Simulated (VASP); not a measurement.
A run of VASP 6.6.1 is set up as follows.

File POSCAR:

```
Ca
1.0
   -2.2400000000      2.2400000000      2.1840000000
    2.2400000000     -2.2400000000      2.1840000000
    2.2400000000      2.2400000000     -2.1840000000
Ca
1
Direct
    0.0000000000      0.0000000000      0.0000000000
```

File INCAR.step1:

```
SYSTEM = Ca
  PREC = Accurate
  ENCUT = 550
  ISMEAR = 0
  SIGMA = 0.15
  LREAL = .FALSE.
  LASPH = .TRUE.
  NELM = 120
  NBANDS = 11
  GGA = PE
  ALGO = Normal
  EDIFF = 1E-5
  LWAVE = .TRUE.
  LCHARG = .FALSE.
  GGA_COMPAT = .FALSE.
```

INCAR.step2

```
SYSTEM = Ca
  PREC = Accurate
  ENCUT = 550
  EDIFF = 1E-6
  ISMEAR = 0
  SIGMA = 0.15
  LREAL = .FALSE.
  LASPH = .TRUE.
  NELM = 120
  ALGO = Normal
  ISIF = 2
  LWAVE = .FALSE.
  LCHARG = .FALSE.
  METAGGA = R2SCAN
  LMIXTAU = .TRUE.
  NBANDS = 11
  ISTART = 1
  GGA_COMPAT = .FALSE.
```

KPOINTS

```
Automatic mesh
0
G
  16 16 16
  0 0 0
```

Potentials or basis: VASP PAW PBE potentials, release 64 (Ca_sv).

Run with:

```sh
$ cat potpaw_PBE.64/Ca_sv/POTCAR > POTCAR
$ cp INCAR.step1 INCAR
$ mpirun -np 1 vasp_std > vasp.out
$ cp INCAR.step2 INCAR
$ mpirun -np 1 vasp_std > vasp.out
```

What does it give for the pressure?

-0.2 GPa.

What does it give for the band gap on the k mesh?

Zero (bands 5 and 6 overlap by 0.61 eV).

Caveat: the cell differs from its parent crystal (strain +0.000 along x and y, -0.025 along z); the PAW data sets were made with another functional, which shifts forces and pressure a little.

Run time: the r2SCAN single point behind this took 9.2 min of wall time on one MPI rank of virtual AMD Turin. The host was shared with other jobs, which can slow a run.
